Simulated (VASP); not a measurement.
**SnO: single point with PBE**

The system is SnO.

```xyz
8
Lattice="3.8700 -0.0001 0.0007 -0.0001 3.8613 -0.0041 0.0015 -0.0096 10.2576" Properties=species:S:1:pos:R:3 pbc="T T T"
Sn   -0.0027    1.9401    1.1627
Sn    0.0026    1.9186    6.2853
Sn    1.9382   -0.0143    3.9648
Sn    1.9344   -0.0025    9.0996
O     0.0030   -0.0135    5.1234
O    -0.0023    0.0079    0.0008
O     1.9381    1.9179    5.1258
O     1.9330    1.9394    0.0035
```

```
Program             : VASP 6.6.1
Task                : single point
Functional          : PBE
Potentials or basis : VASP PAW PBE potentials, release 64 (Sn_d, O_h)
Cutoff              : 1340 eV
k mesh              : 4 × 4 × 2
Occupations         : gaussian, width 0.1 eV
Spin                : no spin polarisation
```

```
Pressure               : 0.1 GPa
Largest force          : 0.064 eV/Å
Band gap on the k mesh : 0.57 eV
```

Forces in eV/Å, atoms in the order of the input:
```
Sn   0.002 -0.003  0.059
Sn   0.000  0.002  0.059
Sn  -0.001  0.003 -0.064
Sn   0.000 -0.002 -0.062
O    0.000  0.005  0.004
O    0.002 -0.001  0.000
O   -0.002  0.001  0.006
O   -0.001 -0.005 -0.001
```

Stress tensor (GPa, compression positive):
```
0.16 0.01 0.00
0.01 0.18 0.03
0.00 0.03 0.03
```

Levels at points of the mesh, in eV from the valence-band top:
```tsv
k point	band 38	band 39	band 40	band 41	band 42	band 43
(0.00, 0.00, 0.00)	-2.86	-1.94	0.00	1.74	1.88	3.37
(0.50, 0.00, 0.00)	-2.30	-1.53	-1.53	2.43	2.43	3.00
(0.00, 0.50, 0.00)	-2.29	-1.54	-1.52	2.42	2.44	2.98
(0.50, 0.50, 0.00)	-2.22	-1.74	-1.73	0.57	0.57	2.64
(0.00, 0.00, 0.50)	-2.87	-0.71	-0.71	1.69	1.69	3.86
(0.50, 0.00, 0.50)	-1.90	-1.90	-1.90	2.70	2.70	2.71
(0.00, 0.50, 0.50)	-1.90	-1.89	-1.87	2.68	2.69	2.70
(0.50, 0.50, 0.50)	-2.03	-2.03	-2.03	1.29	1.29	1.30
```

It took 11 min on 1 thread of Intel(R) Xeon(R) Platinum 8488C (Sapphire Rapids) (shared host), peak memory 0.9 GiB.

Caveat: semilocal functionals underestimate gaps, and a narrow one can read as zero; spin-orbit coupling is left out, which moves the levels of the heavy elements. A k mesh can miss the band edges.
